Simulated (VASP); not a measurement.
Write the native input for VASP 6.6.1 that does the following.

- Task: single point
- Functional: PBE
- Potentials or basis: VASP PAW PBE potentials, release 64 (Mn_pv, Hg)
- Cutoff: 520 eV
- k mesh: 3 × 3 × 10
- Occupations: fermi-dirac, width 0.05 eV
- Spin: collinear spin, ferromagnetic start
- Starting moments: [4.5, 4.5, 4.5, 4.5, 0.0, 0.0, 0.0, 0.0, 0.0, 0.0, 0.0, 0.0, 0.0, 0.0] μB
- Dipole correction: no
- Further INCAR settings: ALGO = Normal; EDIFF = 1e-06; NBANDS = 103

The structure of Mn2Hg5 lies in POSCAR:

```
Mn2Hg5
1.0
    9.7577000000      0.0000000000      0.0000000000
    0.0000000000      9.7577000000      0.0000000000
    0.0000000000      0.0000000000      2.9980000000
Mn Hg
4 10
Direct
    0.1800000000      0.6800000000      0.5000000000
    0.3200000000      0.1800000000      0.5000000000
    0.8200000000      0.3200000000      0.5000000000
    0.6800000000      0.8200000000      0.5000000000
    0.0630000000      0.2040000000      0.0000000000
    0.7960000000      0.0630000000      0.0000000000
    0.9370000000      0.7960000000      0.0000000000
    0.2040000000      0.9370000000      0.0000000000
    0.5630000000      0.2960000000      0.0000000000
    0.2960000000      0.4370000000      0.0000000000
    0.4370000000      0.7040000000      0.0000000000
    0.7040000000      0.5630000000      0.0000000000
    0.0000000000      0.5000000000      0.0000000000
    0.5000000000      0.0000000000      0.0000000000
```

These files were run (other wordings do the same):

INCAR

```
ALGO = Normal
EDIFF = 1E-6
ENCUT = 520
GGA = PE
ISIF = 2
ISMEAR = -1
ISPIN = 2
LASPH = True
LCHARG = False
LMAXMIX = 4
LORBIT = 11
LREAL = False
LUSENCCL = False
LWAVE = False
MAGMOM = 4.5 4.5 4.5 4.5 0 0 0 0 0 0 0 0 0 0
NBANDS = 103
NELM = 150
PREC = Accurate
SIGMA = 0.05
```

KPOINTS

```
k-points
0
Gamma
  3 3 10
```

Potentials or basis: VASP PAW PBE potentials, release 64 (Mn_pv, Hg).

Run with:

```console
$ cat potpaw_PBE.64/Mn_pv/POTCAR potpaw_PBE.64/Hg/POTCAR > POTCAR
$ mpirun -np 1 vasp_std > vasp.out
```

It gave:

```
Pressure                                              : 3.5 GPa
Largest force                                         : 0.070 eV/Å
Net moment                                            : 15.55 μB per cell
Site moments                                          : Mn +3.81; Hg -0.02, -0.03 (each value once) μB
Valence electrons inside the program's atomic spheres : Mn 11.39; Hg 10.53, 10.58 (each value once)
```

Caveat: the cell stands under pressure.

Run time: 8.4 min on 1 × NVIDIA H100 80GB with 1 thread of AMD EPYC 7R13 Processor (Zen 3) (shared host), peak memory 1.9 GiB.
